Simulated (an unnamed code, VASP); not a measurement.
CdSe in VASP and in the unnamed code

The input INCAR:

```
SYSTEM = CdSe
  PREC = Accurate
  ENCUT = 520
  EDIFF = 1E-7
  ISMEAR = 0
  SIGMA = 0.01
  LREAL = .FALSE.
  LASPH = .TRUE.
  NELM = 60
  ALGO = Normal
  ISIF = 2
  LWAVE = .FALSE.
  LCHARG = .TRUE.
  GGA = CA
  LELF = .TRUE.
  LVHAR = .TRUE.
  NBANDS = 26
```

File KPOINTS:

```
Automatic mesh
0
G
  9 9 6
  0 0 0
```

The input POSCAR:

```
CdSe
1.0
    4.3021423044      0.0000000000      0.0000000000
   -2.1510711522      3.7257645263      0.0000000000
    0.0000000000      0.0000000000      7.0214577968
Cd Se
2 2
Direct
    0.3333333333      0.6666666667     -0.0557865104
    0.6666666667      0.3333333333      0.4442134896
    0.3333333333      0.6666666667      0.4317865104
    0.6666666667      0.3333333333      0.9317865104
```

Input for the unnamed code:

```yaml
crystal:
  lattice:
    - [4.3021423044, 0.0, 0.0]
    - [-2.1510711522, 3.7257645263, 0.0]
    - [0.0, 0.0, 7.0214577968]
  atoms:
    - { symbol: Cd, position: [0.3333333333, 0.6666666667, -0.0557865104] }
    - { symbol: Cd, position: [0.6666666667, 0.3333333333, 0.4442134896] }
    - { symbol: Se, position: [0.3333333333, 0.6666666667, 0.4317865104] }
    - { symbol: Se, position: [0.6666666667, 0.3333333333, 0.9317865104] }
basis:
  ecutwfc: 420
  xc_grid: 2
kpoints:
  mp_grid: { grid: [9, 9, 6] }
hamiltonian:
  xc: lda
  pseudopotentials: { kind: paw, paw: { folder: soft_1 } }
scf:
  occupations: { method: fixed }
output:
  forces: true
  stress: true
  eigenvalues: true
  polarization: {}
```

Change from the starting cell: polar distortion scaled by 0.10.

Alike in both runs: task single point; functional LDA; k mesh 9 × 9 × 6; no spin polarisation.

|  | VASP | unnamed code |
| --- | --- | --- |
| version | VASP 6.6.1 | unnamed code |
| potentials or method | VASP PAW LDA potentials, release 64 (Cd, Se), cutoff 520 eV | scalar-relativistic, plane waves, PAW |
| occupations | gaussian, width 0.01 eV | fixed |
| valence electrons in the cell | 36 | 72 |

VASP gave:

- gap on the k mesh at the Fermi level (eV): 0.76
- least direct gap on the mesh (eV): 0.76
- pressure (GPa): 2.1
- traceless stress, the component that is largest in VASP (GPa): -5.57
- rms of the force components (eV/Å): 0.114

Q: What did the unnamed code give for the same quantities?

A: gap on the k mesh at the Fermi level (eV): 0.72; least direct gap on the mesh (eV): 0.72; pressure (GPa): 1.6; traceless stress, the component that is largest in VASP (GPa): -5.09; rms of the force components (eV/Å): 0.110.

LDA's correlation is that of Perdew and Zunger in VASP and of Perdew and Wang (1992) in the unnamed code. Atom by atom the forces differ by 0.004 eV/Å (rms over components). VASP's potentials hold 36 valence electrons a cell and the unnamed code's 72, so a difference there can come from the potentials and not from the codes.

Time and hardware:

|  | VASP | unnamed code |
| --- | --- | --- |
| wall time | not given | 9.7 s |
| run on | 1 core | 4 threads |
| processor | AMD EPYC 9R45 (Zen 5) | Intel Xeon 6975P-C (Granite Rapids) |
| launch command | `mpirun -np 1 vasp_std > vasp.out` | `dft run input.yaml --threads 4 --pin off --max-ram 10240MiB --backend cpu --events-out ev --progress --plain --runs-dir out` |

Each run was timed once on a shared host, so it is rough. A run may also have computed things that aren't shown. The unnamed code was a development build.
